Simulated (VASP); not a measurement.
Set up this calculation in VASP 6.6.1, as the native input.

- Task: single point
- Functional: PBE
- Dispersion: D3(BJ)
- Potentials or basis: VASP PAW PBE potentials, release 64 (Al, N)
- Cutoff: 520 eV
- k mesh: 9 × 9 × 1
- Occupations: gaussian, width 0.05 eV
- Spin: no spin polarisation
- Dipole correction: yes
- Further INCAR settings: ALGO = Normal; EDIFF = 1e-06; NBANDS = 16; NELMDL = -8

The structure of AlN lies in POSCAR:

```
AlN
1.0
    3.1210850460      0.0000000000      0.0000000000
   -1.5605425230      2.7029389372      0.0000000000
    0.0000000000      0.0000000000     17.5000000000
Al N
2 2
Direct
    0.3333333333      0.6666666667      0.2571428571
    0.5000000000      0.6666666667      0.4725714286
    0.6666666667      0.3333333333      0.2571428571
    0.8333333333      0.3333333333      0.4725714286
```

This cell differs from its parent crystal: layers slid over each other.

These files were run (other wordings do the same):

INCAR

```
PREC = Accurate
ENCUT = 520
EDIFF = 1E-6
ISMEAR = 0
SIGMA = 0.05
LREAL = F
LASPH = T
NELM = 120
ALGO = Normal
ISIF = 2
LWAVE = F
LCHARG = F
LDIPOL = T
IDIPOL = 3
DIPOL = 0.5 0.5 0.365
GGA = PE
IVDW = 12
NBANDS = 16
GGA_COMPAT = F
NELMDL = -8
```

KPOINTS

```
regular mesh
0
Gamma
  9 9 1
```

Potentials or basis: VASP PAW PBE potentials, release 64 (Al, N).

Command:

```sh
$ cat potpaw_PBE.64/Al/POTCAR potpaw_PBE.64/N/POTCAR > POTCAR
$ mpirun -np 1 vasp_std > vasp.out
```

Results of the run:

```
Largest force              : 0.072 eV/Å
Band gap on the k mesh     : 2.32 eV (least direct gap 3.21 eV)
Dispersion energy per atom : -0.129 eV
```

Caveat: the cell differs from its parent crystal (layers slid over each other).

It took 88 s on 1 thread of Intel(R) Xeon(R) Platinum 8488C (Sapphire Rapids), with other jobs on the host, peak memory 0.28 GiB.
